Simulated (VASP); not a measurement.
Runs of VASP 6.6.1 on Si. Symmetry: P6_422, No. 181, hexagonal system. Conventional cell: a = 3.906 Å, b = 3.906 Å, c = 4.117 Å, α = 90.00°, β = 90.00°, γ = 120.00°. Within 3.2 Å of Si (site symmetry 222) lie 4 Si at 2.39 Å. 

```csv
level,share of exact exchange,gap on the mesh (eV),pressure (GPa)
PBE-based screened hybrid with 25 % exact exchange,0.25,(b),-2.4
PBE-based screened hybrid with 30 % exact exchange,0.3,(a),-2.8
PBE-based screened hybrid with 40 % exact exchange,0.4,0.61,-3.7
PBE-based screened hybrid with 50 % exact exchange,0.5,0.84,-4.4
```

Alike in all rows: task single point; potentials or basis VASP PAW PBE potentials, release 64 (Si); no spin polarisation; cell as given; k mesh 4 × 4 × 4; cutoff (eV) 520; smearing fermi-dirac 0.05 eV.

Q: Fill in the values left out.

A: (a) 0.38; (b) 0.27.

Caveats: all runs use coarse meshes; the PAW data sets were made with another functional, which shifts forces and pressure a little.

A k mesh can miss the band edges.

Cost: 4 timed runs behind this (inputs of 3 atoms) took 13 to 15 min of wall time each, on one MPI rank of Intel Xeon Platinum 8175M (Skylake/Cascade Lake). Launch command: `mpirun -np 1 vasp_std > vasp.out`. The hosts were shared with other jobs, which can slow a run.
